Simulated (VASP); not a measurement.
# MoSeS in VASP: single point with PBEsol

Aim: the single point of MoSeS with PBEsol.

Everything below comes from runs of VASP 6.6.1. Logs are shortened: lines on timing, memory, paths and dates and some standing lists are left out, and cuts for length are marked.

## 1. The cell of the first run

The cell holds a slab with vacuum, 3 atoms: a = 3.237 Å, b = 3.237 Å, c = 25.160 Å, α = 90.00°, β = 90.00°, γ = 120.00°.

## 2. Single point, PBEsol

File INCAR:

```
SYSTEM = MoSeS
PREC = Accurate
ENCUT = 400
EDIFF = 1E-6
ISMEAR = 0
SIGMA = 0.04
LREAL = .FALSE.
LASPH = .TRUE.
NELM = 120
ALGO = Normal
ISIF = 2
LWAVE = .FALSE.
LCHARG = .TRUE.
LDIPOL = .TRUE.
IDIPOL = 3
DIPOL = 0.5 0.5 0.633
GGA = PS
LELF = .TRUE.
LVHAR = .TRUE.
LVACPOTAV = .TRUE.
NBANDS = 20
GGA_COMPAT = .FALSE.
NELMDL = -8
```

File KPOINTS:

```
Automatic mesh
0
G
  12 12 1
  0 0 0
```

File POSCAR:

```
MoSeS
1.0
    3.2365699094      0.0000000000      0.0000000000
   -1.6182849547      2.8029517626      0.0000000000
    0.0000000000      0.0000000000     25.1600000000
S Mo Se
1 1 1
Direct
    0.0000000000      0.0000000000      0.5706313876
    0.3333333333      0.6666666667      0.6307927677
    0.0000000000      0.0000000000      0.6977791620
```

Potentials or basis: VASP PAW PBE potentials, release 64 (S, Mo_sv, Se).

Run with:

```console
$ cat potpaw_PBE.64/S/POTCAR potpaw_PBE.64/Mo_sv/POTCAR potpaw_PBE.64/Se/POTCAR > POTCAR
$ mpirun -np 1 vasp_std > vasp.out
```

OUTCAR:

```text
SYSTEM = MoSeS
   PREC = Accurate
   ENCUT = 400
   EDIFF = 1E-6
   ISMEAR = 0
   LREAL = .FALSE.
   LASPH = .TRUE.
   NELM = 120
   ISIF = 2
   GGA = PS
   NELMDL = -8

 ion  position               nearest neighbor table
   1  0.000  0.000  0.571-   2 2.40   2 2.40   2 2.40
   2  0.333  0.667  0.631-   1 2.40   1 2.40   1 2.40   3 2.52   3 2.52   3 2.52
   3  0.000  0.000  0.698-   2 2.52   2 2.52   2 2.52

  LATTYP: Found a hexagonal cell.
 ALAT       =     3.2365699094
 C/A-ratio  =     7.7736618409

  Lattice vectors:

 A1 = (   3.2365699094,   0.0000000000,   0.0000000000)
 A2 = (  -1.6182849547,   2.8029517626,   0.0000000000)
 A3 = (   0.0000000000,   0.0000000000,  25.1600000000)

Analysis of symmetry for initial positions (statically):
=====================================================================
 Subroutine PRICEL returns:
 Original cell was already a primitive cell.

 Routine SETGRP: Setting up the symmetry group for a
 hexagonal supercell.

 Subroutine GETGRP returns: Found  6 space group operations
 (whereof  6 operations were pure point group operations)
 out of a pool of 24 trial point group operations.

The static configuration has the point symmetry C_3v.

Analysis of symmetry for dynamics (positions and initial velocities):
=====================================================================
 Subroutine PRICEL returns:
 Original cell was already a primitive cell.

 Routine SETGRP: Setting up the symmetry group for a
 hexagonal supercell.

 Subroutine GETGRP returns: Found  6 space group operations
 (whereof  6 operations were pure point group operations)
 out of a pool of 24 trial point group operations.

The dynamic configuration has the point symmetry C_3v.

 Subroutine INISYM returns: Found  6 space group operations
 (whereof  6 operations are pure point group operations),
 and found     1 'primitive' translations

----------------------------------------------------------------------------------------

                                     Primitive cell

  volume of cell :     228.2502

  direct lattice vectors                    reciprocal lattice vectors
     3.236569909  0.000000000  0.000000000     0.308969072  0.178383377  0.000000000
    -1.618284955  2.802951763  0.000000000     0.000000000  0.356766753  0.000000000
     0.000000000  0.000000000 25.160000000     0.000000000  0.000000000  0.039745628

  length of vectors
     3.236569909  3.236569909 25.160000000     0.356766753  0.356766753  0.039745628

  position of ions in fractional coordinates (direct lattice)
     0.000000000  0.000000000  0.570631388
     0.333333333  0.666666667  0.630792768
     0.000000000  0.000000000  0.697779162

  ion indices of the primitive-cell ions
   primitive index   ion index
                 1           1
                 2           2
                 3           3

----------------------------------------------------------------------------------------

 KPOINTS: Automatic mesh

Automatic generation of k-mesh.
 Grid dimensions read from file:
 generate k-points for:   12   12    1

 Generating k-lattice:

  Cartesian coordinates                     Fractional coordinates (reciprocal lattice)
     0.025747423  0.014865281  0.000000000     0.083333333 -0.000000000  0.000000000
     0.000000000  0.029730563  0.000000000     0.000000000  0.083333333  0.000000000
     0.000000000  0.000000000  0.039745628     0.000000000  0.000000000  1.000000000

  Length of vectors
     0.029730563  0.029730563  0.039745628

  Shift w.r.t. Gamma in fractional coordinates (k-lattice)
     0.000000000  0.000000000  0.000000000

 Subroutine IBZKPT returns following result:
 ===========================================

 Found     19 irreducible k-points:

 Following reciprocal coordinates:
            Coordinates               Weight
  0.000000  0.000000  0.000000      1.000000
  0.083333  0.000000  0.000000      6.000000
  0.166667  0.000000  0.000000      6.000000
  0.250000  0.000000  0.000000      6.000000
  0.333333  0.000000  0.000000      6.000000
  0.416667  0.000000  0.000000      6.000000
[... 11 lines left out ...]
  0.333333  0.250000  0.000000     12.000000
  0.333333  0.333333  0.000000      2.000000
   k-points           NKPTS =     19   k-points in BZ     NKDIM =     19   number of bands    NBANDS=     20
   number of dos      NEDOS =    301   number of ions     NIONS =      3
   total plane-waves  NPLWV =  96768
   dimension x,y,z NGX =    24 NGY =   24 NGZ =  168
   dimension x,y,z NGXF=    48 NGYF=   48 NGZF=  336
   ions per type =               1   1   1
   NGX,Y,Z   is equivalent  to a cutoff of  12.33, 12.33, 11.10 a.u.
   NGXF,Y,Z  is equivalent  to a cutoff of  24.66, 24.66, 22.20 a.u.
 SYSTEM =  MoSeS
   PREC   = accura    normal or accurate (medium, high low for compatibility)
   ISTART =      0    job   : 0-new  1-cont  2-samecut
   ICHARG =      2    charge: 1-file 2-atom 10-const
   ISPIN  =      1    spin polarized calculation?
   LNONCOLLINEAR =      F non collinear calculations
   LSORBIT =      F    spin-orbit coupling
   LASPH  =      T    aspherical Exc in radial PAW
   ENCUT  =  400.0 eV  29.40 Ry    5.42 a.u.   5.28  5.28 41.03*2*pi/ulx,y,z
   NELM   =    120;   NELMIN=  2; NELMDL= -8     # of ELM steps
   EDIFF  = 0.1E-05   stopping-criterion for ELM
   LREAL  =      F    real-space projection
   EDIFFG = 0.1E-04   stopping-criterion for IOM
   NSW    =      0    number of steps for IOM
   IBRION =     -1    ionic relax: 0-MD 1-quasi-New 2-CG
   NFREE  =      0    steps in history (QN), initial steepest desc. (CG)
   ISIF   =      2    stress and relaxation
   ISYM   =      2    0-nonsym 1-usesym 2-fastsym
   POTIM  = 0.5000    time-step for ionic-motion
   TEBEG  =    0.0;   TEEND  =   0.0 temperature during run
   PSTRESS=    0.0 pullay stress
   NELECT =      26.0000    total number of electrons
   NUPDOWN=      -1.0000    fix difference up-down
   EMIN   =  10.00;   EMAX   =-10.00  energy-range for DOS
   EFERMI =   0.00;   METHOD = LEGACY
   ISMEAR =     0;   SIGMA  =   0.04  broadening in eV -4-tet -1-fermi 0-gaus
   EFERMI_NEDOS =   21; number of points for ismear=-14 and -15
   IALGO  =     38    algorithm
   IMIX   =      4    mixing-type and parameters
     AMIX     =   0.40;   BMIX     =  1.00
     AMIX_MAG =   1.60;   BMIX_MAG =  1.00
  volume/ion in A,a.u.               =      76.08       513.44
  Fermi-wavevector in a.u.,A,eV,Ry     =   0.793589  1.499665  8.568720  0.629783
  Thomas-Fermi vector in A             =   1.899554
   LORBIT       =      0    0 simple, 1 ext, 2 COOP (PROOUT), +10 PAW based schemes
   GGA     = PS    functional components
   LHFCALC =     F    Hartree Fock is set to
   AEXX    =    0.0000 exact exchange contribution
   IVDW    =     0    specifies the selected vdW correction
   LEPSILON=     F    determine dielectric tensor
   LRPA    =     F    only Hartree local field effects (RPA)
 non-spin polarized calculation
 Gauss-broadening in eV      SIGMA  =   0.04
  energy-cutoff  :      400.00
  volume of cell :      228.25
 maximum number of plane-waves:      4176
 NGX is ok and might be reduce to    24
   NGX = 11   NGY = 11   NGZ = 83

 dipolmoment           0.000000      0.000000      0.000017 electrons x Angstroem

 number of electron      26.0000002 magnetization

 dipolmoment           0.000000      0.000000     -0.034901 electrons x Angstroem

 Free energy of the ion-electron system (eV)
  ---------------------------------------------------
  ext. energy  EPLUGINS =         0.00000000
  ---------------------------------------------------
  free energy    TOTEN  =       -22.47177134 eV

  energy without entropy =      -22.47177134  energy(sigma->0) =      -22.47177134

 E-fermi :  -2.3302     XC(G=0):  -3.1163

 val. band max:       -2.6746819732   @ k =   0.0000   0.0000   0.0000
 cond. band min:      -1.1345124213   @ k =   0.3333   0.3333   0.0000
 fundamental gap:      1.5401695519
 Fermi energy:        -2.3301991939

 k-point     1 :       0.0000    0.0000    0.0000
  band No.  band energies     occupation
      1     -63.3971      2.00000
      2     -37.5931      2.00000
      3     -37.3900      2.00000
      4     -37.3900      2.00000
      5     -16.9787      2.00000
      6     -15.6042      2.00000
[... 12 lines left out ...]
     19       2.9383      0.00000
     20       3.0185      0.00000

 k-point     2 :       0.0833    0.0000    0.0000
  band No.  band energies     occupation
      1     -63.3951      2.00000
      2     -37.5887      2.00000
      3     -37.4123      2.00000
      4     -37.3953      2.00000
      5     -16.8787      2.00000
      6     -15.5564      2.00000
[... 12 lines left out ...]
     19       3.1350      0.00000
     20       3.1570      0.00000

 k-point     3 :       0.1667    0.0000    0.0000
  band No.  band energies     occupation
      1     -63.3895      2.00000
      2     -37.5766      2.00000
      3     -37.4721      2.00000
      4     -37.4090      2.00000
      5     -16.5929      2.00000
      6     -15.4204      2.00000
[... 12 lines left out ...]
     19       3.5317      0.00000
     20       3.5695      0.00000

 k-point     4 :       0.2500    0.0000    0.0000
  band No.  band energies     occupation
      1     -63.3818      2.00000
      2     -37.5601      2.00000
      3     -37.5524      2.00000
      4     -37.4276      2.00000
      5     -16.1661      2.00000
      6     -15.2203      2.00000
[... 12 lines left out ...]
     19       4.1054      0.00000
     20       4.2098      0.00000

 k-point     5 :       0.3333    0.0000    0.0000
  band No.  band energies     occupation
      1     -63.3741      2.00000
      2     -37.6320      2.00000
      3     -37.5434      2.00000
      4     -37.4462      2.00000
      5     -15.6819      2.00000
      6     -14.9990      2.00000
[... 12 lines left out ...]
     19       4.7034      0.00000
     20       4.8869      0.00000

 k-point     6 :       0.4167    0.0000    0.0000
  band No.  band energies     occupation
      1     -63.3685      2.00000
      2     -37.6896      2.00000
      3     -37.5312      2.00000
      4     -37.4598      2.00000
      5     -15.2758      2.00000
      6     -14.8173      2.00000
[... 12 lines left out ...]
     19       4.8003      0.00000
     20       4.9800      0.00000

 k-point     7 :       0.5000    0.0000    0.0000
  band No.  band energies     occupation
      1     -63.3664      2.00000
      2     -37.7107      2.00000
      3     -37.5268      2.00000
      4     -37.4647      2.00000
      5     -15.1135      2.00000
      6     -14.7439      2.00000
[... 12 lines left out ...]
     19       4.9893      0.00000
     20       5.2211      0.00000
[... 162 lines left out ...]
 k-point    15 :       0.3333    0.1667    0.0000
  band No.  band energies     occupation
      1     -63.3664      2.00000
      2     -37.6706      2.00000
      3     -37.5268      2.00000
      4     -37.5057      2.00000
      5     -15.1358      2.00000
      6     -14.7359      2.00000
[... 12 lines left out ...]
     19       5.4194      0.00000
     20       5.9463      0.00000

 k-point    16 :       0.4167    0.1667    0.0000
  band No.  band energies     occupation
      1     -63.3646      2.00000
      2     -37.6846      2.00000
      3     -37.5229      2.00000
      4     -37.5144      2.00000
      5     -14.9943      2.00000
      6     -14.6672      2.00000
[... 12 lines left out ...]
     19       5.9395      0.00000
     20       6.3728      0.00000

 k-point    17 :       0.2500    0.2500    0.0000
  band No.  band energies     occupation
      1     -63.3664      2.00000
      2     -37.6517      2.00000
      3     -37.5268      2.00000
      4     -37.5251      2.00000
      5     -15.1432      2.00000
      6     -14.7331      2.00000
[... 12 lines left out ...]
     19       5.3550      0.00000
     20       5.7604      0.00000

 k-point    18 :       0.3333    0.2500    0.0000
  band No.  band energies     occupation
      1     -63.3636      2.00000
      2     -37.6559      2.00000
      3     -37.5568      2.00000
      4     -37.5207      2.00000
      5     -14.9251      2.00000
      6     -14.6210      2.00000
[... 12 lines left out ...]
     19       5.1941      0.00000
     20       6.3498      0.00000

 k-point    19 :       0.3333    0.3333    0.0000
  band No.  band energies     occupation
      1     -63.3626      2.00000
      2     -37.6327      2.00000
      3     -37.5935      2.00000
      4     -37.5185      2.00000
      5     -14.8472      2.00000
      6     -14.5756      2.00000
[... 12 lines left out ...]
     19       4.4939      0.00000
     20       6.7309      0.00000

------------------------ aborting loop because EDIFF is reached ----------------------------------------

  FORCE on cell =-STRESS in cart. coord.  units (eV):
  Direction    XX          YY          ZZ          XY          YZ          ZX
  --------------------------------------------------------------------------------------
  -------------------------------------------------------------------------------------
  Total       -0.9461207     -0.9461207     -0.0438143      0.0000000      0.0000000      0.0000000
  in kB       -6.6411894     -6.6411894     -0.3075499      0.0000000      0.0000000      0.0000000
  external PRESSURE =      -4.5299762 kB  Pullay stress =       0.0000000 kB

 VOLUME and BASIS-vectors are now :
 -----------------------------------------------------------------------------
  energy-cutoff  :      400.00
  volume of cell :      228.25
      direct lattice vectors                 reciprocal lattice vectors
     3.236569909  0.000000000  0.000000000     0.308969072  0.178383377  0.000000000
    -1.618284955  2.802951763  0.000000000     0.000000000  0.356766753  0.000000000
     0.000000000  0.000000000 25.160000000     0.000000000  0.000000000  0.039745628

 POSITION                                       TOTAL-FORCE (eV/Angst)
 -----------------------------------------------------------------------------------
      0.00000      0.00000     14.35709         0.000000      0.000000      0.002001
     -0.00000      1.86863     15.87075        -0.000000      0.000000     -0.045026
      0.00000      0.00000     17.55612         0.000000      0.000000      0.043025
 -----------------------------------------------------------------------------------
    total drift:                                0.000000     -0.000000      0.000296

  FREE ENERGIE OF THE ION-ELECTRON SYSTEM (eV)
  ---------------------------------------------------
  free  energy   TOTEN  =       -22.4717713385 eV

  energy  without entropy=      -22.4717713385  energy(sigma->0) =      -22.47177134

 vacuum level on the upper side and lower side of the slab         2.648         3.344
```

Wall time 3.8 min (1 thread of Intel Xeon 8259CL, shared host); peak memory 0.31 GiB.

Results:

| Property | Result |
| --- | --- |
| Free energy | -22.4718 eV |
| Largest force | 0.045 eV/Å |
| Band gap on the k mesh | 1.54 eV (least direct gap 1.59 eV) |

Forces in eV/Å, atoms in the order of the input:
```
S    0.000  0.000  0.002
Mo   0.000  0.000 -0.045
Se   0.000  0.000  0.043
```

Caveat: the PAW data sets were made with another functional, which shifts forces and pressure a little.
